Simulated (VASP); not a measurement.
# Sn5H2 in VASP: notebook, part 2 of 2

VASP 6.6.1. Earlier steps stand in the parts before.

## 3. Single point, PBEsol

Input file INCAR:

```
  ALGO = Normal
  DIPOL = 0.5 0.5 0.349
  EDIFF = 1E-7
  ENCUT = 520
  GGA = PS
  IDIPOL = 3
  ISIF = 2
  ISMEAR = 0
  LASPH = T
  LCHARG = F
  LDIPOL = T
  LREAL = F
  LWAVE = F
  NBANDS = 85
  NELM = 60
  PREC = Accurate
  SIGMA = 0.05
```

Input file KPOINTS:

```
k-points
0
Gamma
  3 6 1
```

Input file POSCAR:

```
Sn5H2
1.0
    9.2511606991      0.0000000000      0.0000000000
    0.0000000000      4.6255803495      0.0000000000
    0.0000000000      0.0000000000     20.4076949379
Sn H
10 4
Direct
    0.5000000000      0.0000000000      0.2457963278
    0.0000000000      0.0000000000      0.2457963278
    0.7500000000      0.0000000000      0.3259322579
    0.2500000000      0.0000000000      0.3259322579
    0.7437211353      0.5000000000      0.4132299185
    0.2578689602      0.5000000000      0.4063533039
    0.0102593069      0.5000000000      0.4955306085
    0.4882535961      0.5000000000      0.4989462760
    0.1536381885      0.0000000000      0.5515376036
    0.4558625738      0.0000000000      0.5880924425
    0.5092148627      0.3035343313      0.1962100729
    0.5092148627     -0.3035343313      0.1962100729
   -0.0092148627     -0.3035343313      0.1962100729
   -0.0092148627      0.3035343313      0.1962100729
```

Potentials or basis: VASP PAW PBE potentials, release 64 (Sn_d, H).

Command:

```console
> cat potpaw_PBE.64/Sn_d/POTCAR potpaw_PBE.64/H/POTCAR > POTCAR
> mpirun -np 1 vasp_std > vasp.out
```

OUTCAR:

```text
EDIFF = 1E-7
   ENCUT = 520
   GGA = PS
   ISIF = 2
   ISMEAR = 0
   LASPH = T
   LREAL = F
   NELM = 60
   PREC = Accurate

 ion  position               nearest neighbor table
   1  0.500  0.000  0.246-  11 1.73  12 1.73   3 2.83   4 2.83
   2  0.000  0.000  0.246-  13 1.73  14 1.73   3 2.83   4 2.83
   3  0.750  0.000  0.326-   1 2.83   2 2.83   5 2.92   5 2.92
   4  0.250  0.000  0.326-   1 2.83   2 2.83   6 2.84   6 2.84
   5  0.744  0.500  0.413-   3 2.92   3 2.92   8 2.94   7 2.98
   6  0.258  0.500  0.406-   4 2.84   4 2.84   8 2.85   7 2.93
   7  0.010  0.500  0.496-   9 2.90   9 2.90   6 2.93   5 2.98
   8  0.488  0.500  0.499-   6 2.85   5 2.94  10 2.96  10 2.96
   9  0.154  0.000  0.552-  10 2.89   7 2.90   7 2.90
  10  0.456  0.000  0.588-   9 2.89   8 2.96   8 2.96
  11  0.509  0.304  0.196-   1 1.73
  12  0.509  0.696  0.196-   1 1.73
  13  0.991  0.696  0.196-   2 1.73
  14  0.991  0.304  0.196-   2 1.73

  LATTYP: Found a simple orthorhombic cell.
 ALAT       =     4.6255803495
 B/A-ratio  =     2.0000000000
 C/A-ratio  =     4.4119209690

  Lattice vectors:

 A1 = (   0.0000000000,  -4.6255803495,   0.0000000000)
 A2 = (   9.2511606991,   0.0000000000,   0.0000000000)
 A3 = (   0.0000000000,   0.0000000000,  20.4076949379)

Analysis of symmetry for initial positions (statically):
=====================================================================
 Subroutine PRICEL returns:
 Original cell was already a primitive cell.

 Routine SETGRP: Setting up the symmetry group for a
 simple orthorhombic supercell.

 Subroutine GETGRP returns: Found  2 space group operations
 (whereof  2 operations were pure point group operations)
 out of a pool of  8 trial point group operations.

The static configuration has the point symmetry C_1h.

Analysis of symmetry for dynamics (positions and initial velocities):
=====================================================================
 Subroutine PRICEL returns:
 Original cell was already a primitive cell.

 Routine SETGRP: Setting up the symmetry group for a
 simple orthorhombic supercell.

 Subroutine GETGRP returns: Found  2 space group operations
 (whereof  2 operations were pure point group operations)
 out of a pool of  8 trial point group operations.

The dynamic configuration has the point symmetry C_1h.

 Subroutine INISYM returns: Found  2 space group operations
 (whereof  2 operations are pure point group operations),
 and found     1 'primitive' translations

----------------------------------------------------------------------------------------

                                     Primitive cell

  volume of cell :     873.2858

  direct lattice vectors                    reciprocal lattice vectors
     9.251160699  0.000000000  0.000000000     0.108094544  0.000000000  0.000000000
     0.000000000  4.625580349  0.000000000     0.000000000  0.216189089  0.000000000
     0.000000000  0.000000000 20.407694938     0.000000000  0.000000000  0.049001124

  length of vectors
[... 78 lines left out ...]
   NGXF,Y,Z  is equivalent  to a cutoff of  25.16, 25.88, 26.07 a.u.
 SYSTEM =  unknown system
   PREC   = accura    normal or accurate (medium, high low for compatibility)
   ISTART =      0    job   : 0-new  1-cont  2-samecut
   ICHARG =      2    charge: 1-file 2-atom 10-const
   ISPIN  =      1    spin polarized calculation?
   LNONCOLLINEAR =      F non collinear calculations
   LSORBIT =      F    spin-orbit coupling
   LASPH  =      T    aspherical Exc in radial PAW
   ENCUT  =  520.0 eV  38.22 Ry    6.18 a.u.  17.20  8.60 37.94*2*pi/ulx,y,z
   NELM   =     60;   NELMIN=  2; NELMDL= -5     # of ELM steps
   EDIFF  = 0.1E-06   stopping-criterion for ELM
   LREAL  =      F    real-space projection
   EDIFFG = 0.1E-05   stopping-criterion for IOM
   NSW    =      0    number of steps for IOM
   IBRION =     -1    ionic relax: 0-MD 1-quasi-New 2-CG
   NFREE  =      0    steps in history (QN), initial steepest desc. (CG)
   ISIF   =      2    stress and relaxation
   ISYM   =      2    0-nonsym 1-usesym 2-fastsym
   POTIM  = 0.5000    time-step for ionic-motion
   TEBEG  =    0.0;   TEEND  =   0.0 temperature during run
   PSTRESS=    0.0 pullay stress
   NELECT =     144.0000    total number of electrons
   NUPDOWN=      -1.0000    fix difference up-down
   EMIN   =  10.00;   EMAX   =-10.00  energy-range for DOS
   EFERMI =   0.00;   METHOD = LEGACY
   ISMEAR =     0;   SIGMA  =   0.05  broadening in eV -4-tet -1-fermi 0-gaus
   EFERMI_NEDOS =   21; number of points for ismear=-14 and -15
   IALGO  =     38    algorithm
   IMIX   =      4    mixing-type and parameters
     AMIX     =   0.40;   BMIX     =  1.00
     AMIX_MAG =   1.60;   BMIX_MAG =  1.00
  volume/ion in A,a.u.               =      62.38       420.94
  Fermi-wavevector in a.u.,A,eV,Ry     =   0.897725  1.696455 10.965084  0.805911
  Thomas-Fermi vector in A             =   2.020346
   LORBIT       =      0    0 simple, 1 ext, 2 COOP (PROOUT), +10 PAW based schemes
   GGA     = PS    functional components
   LHFCALC =     F    Hartree Fock is set to
   AEXX    =    0.0000 exact exchange contribution
   IVDW    =     0    specifies the selected vdW correction
   LEPSILON=     F    determine dielectric tensor
   LRPA    =     F    only Hartree local field effects (RPA)
 non-spin polarized calculation
 Gauss-broadening in eV      SIGMA  =   0.05
  energy-cutoff  :      520.00
  volume of cell :      873.29
 maximum number of plane-waves:     23549
 NGX is ok and might be reduce to    70

 number of electron     143.9999983 magnetization

 dipolmoment           0.000000      0.000000     -0.069560 electrons x Angstroem

 Free energy of the ion-electron system (eV)
  ---------------------------------------------------
  ext. energy  EPLUGINS =         0.00000000
  ---------------------------------------------------
  free energy    TOTEN  =       -51.77719015 eV

  energy without entropy =      -51.77629858  energy(sigma->0) =      -51.77674436

 E-fermi :  -0.4664     XC(G=0):  -4.4466

 val. band max:       -0.5353834940   @ k =   0.3333   0.0000   0.0000
 cond. band min:      -0.4080657984   @ k =   0.0000   0.0000   0.0000
 fundamental gap:      0.1273176957
 Fermi energy:        -0.4664248258

 k-point     1 :       0.0000    0.0000    0.0000
  band No.  band energies     occupation
      1     -22.2016      2.00000
      2     -22.1575      2.00000
      3     -22.1228      2.00000
      4     -22.0609      2.00000
      5     -22.0363      2.00000
      6     -21.8676      2.00000
[... 685 lines left out ...]
     83       2.9390      0.00000
     84       3.3140      0.00000
 [bands above 84 left out]

------------------------ aborting loop because EDIFF is reached ----------------------------------------

 vacuum level on the upper side and lower side of the slab       (xc-potential included)        -0.430        -0.049

  FORCE on cell =-STRESS in cart. coord.  units (eV):
  Direction    XX          YY          ZZ          XY          YZ          ZX
  --------------------------------------------------------------------------------------
  -------------------------------------------------------------------------------------
  Total       -4.3474386     -2.0742605     -4.9983234      0.0000000      0.0000000      0.0897796
  in kB       -7.9760457     -3.8055503     -9.1701940      0.0000000      0.0000000      0.1647145
  external PRESSURE =      -6.9839300 kB  Pullay stress =       0.0000000 kB

 VOLUME and BASIS-vectors are now :
 -----------------------------------------------------------------------------
  energy-cutoff  :      520.00
  volume of cell :      873.29
      direct lattice vectors                 reciprocal lattice vectors
     9.251160699  0.000000000  0.000000000     0.108094544  0.000000000  0.000000000
     0.000000000  4.625580349  0.000000000     0.000000000  0.216189089  0.000000000
     0.000000000  0.000000000 20.407694938     0.000000000  0.000000000  0.049001124

 POSITION                                       TOTAL-FORCE (eV/Angst)
 -----------------------------------------------------------------------------------
      4.62558      0.00000      5.01614         0.008348      0.000000      0.182664
      0.00000      0.00000      5.01614        -0.050514      0.000000      0.170052
      6.93837      0.00000      6.65153         0.091906      0.000000      0.557562
      2.31279      0.00000      6.65153        -0.072859      0.000000     -0.126152
      6.88028      2.31279      8.43307         0.004841      0.000000      0.015161
      2.38559      2.31279      8.29273        -0.004082      0.000000      0.020784
      0.09491      2.31279     10.11264        -0.004966      0.000000     -0.003968
      4.51691      2.31279     10.18234         0.000245      0.000000      0.022228
      1.42133      0.00000     11.25561         0.000870      0.000000     -0.714017
      4.21726      0.00000     12.00161         0.012634      0.000000     -0.176611
      4.71083      1.40402      4.00420        -0.028087     -0.039151      0.011423
      4.71083      3.22156      4.00420        -0.028087      0.039151      0.011423
      9.16591      3.22156      4.00420         0.034875      0.029968      0.014725
      9.16591      1.40402      4.00420         0.034875     -0.029968      0.014725
 -----------------------------------------------------------------------------------
    total drift:                               -0.000033      0.000000     -0.000453

  FREE ENERGIE OF THE ION-ELECTRON SYSTEM (eV)
  ---------------------------------------------------
  free  energy   TOTEN  =       -51.7771901483 eV

  energy  without entropy=      -51.7762985815  energy(sigma->0) =      -51.77674436

 vacuum level on the upper side and lower side of the slab         3.416         3.806
```

Wall time 12 min (1 thread of AMD EPYC 9R45 (Zen 5), shared host); peak memory 0.96 GiB.

Results:

```
Free energy            : -51.7772 eV
Largest force          : 0.714 eV/Å
Band gap on the k mesh : 0.13 eV (least direct gap 0.20 eV)
```

Forces in eV/Å, atoms in the order of the input:
```
Sn   0.008  0.000  0.183
Sn  -0.051  0.000  0.170
Sn   0.092  0.000  0.558
Sn  -0.073  0.000 -0.126
Sn   0.005  0.000  0.015
Sn  -0.004  0.000  0.021
Sn  -0.005  0.000 -0.004
Sn   0.000  0.000  0.022
Sn   0.001  0.000 -0.714
Sn   0.013  0.000 -0.177
H   -0.028 -0.039  0.011
H   -0.028  0.039  0.011
H    0.035  0.030  0.015
H    0.035 -0.030  0.015
```

Caveat: the PAW data sets were made with another functional, which shifts forces and pressure a little; spin-orbit coupling is left out, which moves the levels of the heavy elements.
